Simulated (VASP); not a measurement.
Write the native input for VASP 6.6.1 that does the following.

| Quantity | Value |
| --- | --- |
| Task | single point |
| Functional | LDA |
| Potentials or basis | VASP PAW LDA potentials, release 64 (Pt, Te) |
| Cutoff | 500 eV |
| k mesh | 6 × 6 × 5 |
| Occupations | gaussian, width 0.05 eV |
| Spin | collinear spin |
| Starting moments | [0.8, 0.84] μB |
| Fixed moment | 2 μB |
| Hubbard terms | Pt d U = 7.0 eV |
| Dipole correction | no |
| Further INCAR settings | ALGO = Normal; EDIFF = 1e-06; NBANDS = 19 |

The structure of TePt lies in POSCAR:

```
TePt
1.0
    3.9548758500      0.0000000000      0.0000000000
   -1.9774379300      3.4250229600      0.0000000000
    0.0000000000      0.0000000000      3.8597628900
Pt Te
1 1
Direct
    0.0000000000      0.0000000000      0.0000000000
    0.6666666667      0.3333333333      0.5000000000
```

The input as run:

INCAR

```
SYSTEM = TePt
  PREC = Accurate
  ENCUT = 500
  EDIFF = 1E-6
  ISMEAR = 0
  SIGMA = 0.05
  LREAL = .FALSE.
  LASPH = .TRUE.
  NELM = 200
  ALGO = Normal
  ISIF = 2
  LWAVE = .FALSE.
  LCHARG = .FALSE.
  ISPIN = 2
  MAGMOM = 0.8 0.84
  LORBIT = 11
  NUPDOWN = 2.0
  LMAXMIX = 4
  LDAU = .TRUE.
  LDAUTYPE = 2
  LDAUL = 2 -1
  LDAUU = 7 0
  LDAUJ = 0 0
  LDAUPRINT = 1
  GGA = CA
  NBANDS = 19
  GGA_COMPAT = .FALSE.
```

KPOINTS

```
regular mesh
0
G
  6 6 5
  0 0 0
```

Potentials or basis: VASP PAW LDA potentials, release 64 (Pt, Te).

The run is started by

```bash
$ cat potpaw_LDA.64/Pt/POTCAR potpaw_LDA.64/Te/POTCAR > POTCAR
$ mpirun -np 1 vasp_std > vasp.out
```

It gave:

```
Pressure                                              : -13.1 GPa
Net moment                                            : 2.00 μB per cell
Site moments                                          : Pt +1.10; Te +0.54 μB
Valence electrons inside the program's atomic spheres : Pt 9.37; Te 3.24
```

Caveat: the cell stands under tension; the total moment is fixed, so each spin has its own Fermi level and the state may be an excited one; the U is typed as a test and isn't derived for this compound.

Run time: 59 s on 1 thread of Intel Xeon 8481C, on a shared host, peak memory 0.17 GiB.
